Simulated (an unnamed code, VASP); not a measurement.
Hf2N in VASP and in the unnamed code

Contents of POSCAR:

```
Hf2N
1.0
    5.3131240200      0.0000000000      0.0000000000
    0.0000000000      5.3131240200      0.0000000000
    0.0000000000      0.0000000000      3.2420983900
Hf N
4 2
Direct
    0.2955363700      0.2955363700      0.0000000000
    0.7044636300      0.7044636300      0.0000000000
    0.7955363700      0.2044636300      0.5000000000
    0.2044636300      0.7955363700      0.5000000000
    0.0000000000      0.0000000000      0.0000000000
    0.5000000000      0.5000000000      0.5000000000
```

INCAR.step1

```
ALGO = Normal
EDIFF = 1E-4
ENCUT = 520
GGA = PE
ISMEAR = 1
LASPH = True
LCHARG = False
LREAL = False
LWAVE = True
NBANDS = 34
NELM = 60
PREC = Accurate
SIGMA = 0.01
```

The input INCAR.step2:

```
ALGO = Normal
EDIFF = 1E-7
ENCUT = 520
ISIF = 2
ISMEAR = 1
ISTART = 1
LASPH = True
LCHARG = False
LMIXTAU = True
LREAL = False
LWAVE = False
METAGGA = R2SCAN
NBANDS = 34
NELM = 60
PREC = Accurate
SIGMA = 0.01
```

The input KPOINTS:

```
k-points
0
Gamma
  8 8 12
```

Input for the unnamed code:

```yaml
crystal:
  lattice:
    - [5.31312402, 0.0, 0.0]
    - [0.0, 5.31312402, 0.0]
    - [0.0, 0.0, 3.24209839]
  atoms:
    - { symbol: Hf, position: [0.29553637, 0.29553637, 0.0] }
    - { symbol: Hf, position: [0.70446363, 0.70446363, 0.0] }
    - { symbol: Hf, position: [0.79553637, 0.20446363, 0.5] }
    - { symbol: Hf, position: [0.20446363, 0.79553637, 0.5] }
    - { symbol: "N", position: [0.0, 0.0, 0.0] }
    - { symbol: "N", position: [0.5, 0.5, 0.5] }
basis:
  ecutwfc: 500
kpoints:
  mp_grid: { grid: [8, 8, 12] }
hamiltonian:
  xc: r2scan
scf:
  occupations: { method: cold, width: 0.01 }
output:
  forces: true
  stress: true
  eigenvalues: true
```

Alike in both runs: task single point; functional r2SCAN; k mesh 8 × 8 × 12; no spin polarisation.

```csv
,VASP,unnamed code
version,VASP 6.6.1,unnamed code
potentials or method,"VASP PAW PBE potentials, release 64 (Hf_pv, N)","scalar-relativistic, plane waves, PAW"
plane-wave cutoff (eV),520,500
occupations,"methfessel-paxton of order 1, width 0.01 eV","cold, width 0.01 eV"
valence electrons in the cell,50,114
```

The unnamed code gave:

| Property | Result |
| --- | --- |
| gap on the k mesh at the Fermi level (eV) | none |
| pressure (GPa) | 1.4 |
| traceless stress, the component that is largest in VASP (GPa) | 0.15 |
| rms of the force components (eV/Å) | 0.008 |

Estimate VASP's values.

gap on the k mesh at the Fermi level (eV): none; pressure (GPa): -0.1; traceless stress, the component that is largest in VASP (GPa): 0.04; rms of the force components (eV/Å): 0.002.

VASP's potentials were made for PBE, not for r2SCAN. Atom by atom the forces differ by 0.007 eV/Å (rms over components). A gap of «none» marks a metal or a gap that the smearing closes. VASP's potentials hold 50 valence electrons a cell and the unnamed code's 114, so a difference there can come from the potentials and not from the codes.

Spin-orbit coupling is off throughout.

Time and hardware:

|  | VASP | unnamed code |
| --- | --- | --- |
| wall time | not given | 31 s |
| run on | 1 core | 1 thread |
| processor | virtual AMD Turin | Intel Xeon 6975P-C (Granite Rapids) |
| launch command | `mpirun -np 1 vasp_std > vasp.out` | `dft run input.yaml --threads 1 --pin off --max-ram 2560MiB --backend cpu --events-out ev --progress --plain --runs-dir out` |

Each run was timed once on a shared host, so it is rough. A time includes anything else that the run computed. The unnamed code was a development build. These times show the scale of the cost.
